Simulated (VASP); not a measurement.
Write the native input for VASP 6.6.1 that does the following.

* Task: single point
* Functional: r2SCAN
* Potentials or basis: VASP PAW PBE potentials, release 64 (Mg, Se)
* Cutoff: 660 eV
* k mesh: 6 × 6 × 6
* Occupations: gaussian, width 0.02 eV
* Spin: no spin polarisation
* Dipole correction: no
* Further INCAR settings: ALGO = Normal; EDIFF = 1e-06; NBANDS = 11

The system is MgSe (scan).

```xyz
2
Lattice="0.0000 2.9443 2.9443 2.9443 0.0000 2.9443 2.9443 2.9443 0.0000" Properties=species:S:1:pos:R:3 pbc="T T T"
Mg    0.0000    0.0000    0.0000
Se    1.4721    1.4721    1.4721
```

This cell differs from its parent crystal: strained cell.

These files were run (other wordings do the same):

POSCAR

```
MgSe
1.0
    0.0000000000      2.9442872025      2.9442872025
    2.9442872025      0.0000000000      2.9442872025
    2.9442872025      2.9442872025      0.0000000000
Mg Se
1 1
Direct
    0.0000000000      0.0000000000      0.0000000000
    0.2500000000      0.2500000000      0.2500000000
```

INCAR.step1

```
  PREC = Accurate
  ENCUT = 660
  ISMEAR = 0
  SIGMA = 0.02
  LREAL = False
  LASPH = True
  NELM = 120
  NBANDS = 11
  GGA = PE
  ALGO = Normal
  EDIFF = 1E-5
  LWAVE = True
  LCHARG = False
  GGA_COMPAT = False
```

INCAR.step2

```
  PREC = Accurate
  ENCUT = 660
  EDIFF = 1E-6
  ISMEAR = 0
  SIGMA = 0.02
  LREAL = False
  LASPH = True
  NELM = 120
  ALGO = Normal
  ISIF = 2
  LWAVE = False
  LCHARG = False
  METAGGA = R2SCAN
  LMIXTAU = True
  NBANDS = 11
  ISTART = 1
  GGA_COMPAT = False
```

KPOINTS

```
regular mesh
0
Gamma
  6 6 6
```

Potentials or basis: VASP PAW PBE potentials, release 64 (Mg, Se).

The run is started by

```console
$ cat potpaw_PBE.64/Mg/POTCAR potpaw_PBE.64/Se/POTCAR > POTCAR
$ cp INCAR.step1 INCAR
$ mpirun -np 1 vasp_std > vasp.out
$ cp INCAR.step2 INCAR
$ mpirun -np 1 vasp_std > vasp.out
```

It gave:

```
Pressure               : 1.4 GPa
Band gap on the k mesh : 3.46 eV, direct
```

Caveat: the cell differs from its parent crystal (strained cell); the PAW data sets were made with another functional, which shifts forces and pressure a little.

Run time: 2 min on 1 thread of AMD EPYC 7R13, with other jobs on the host, peak memory 0.19 GiB.
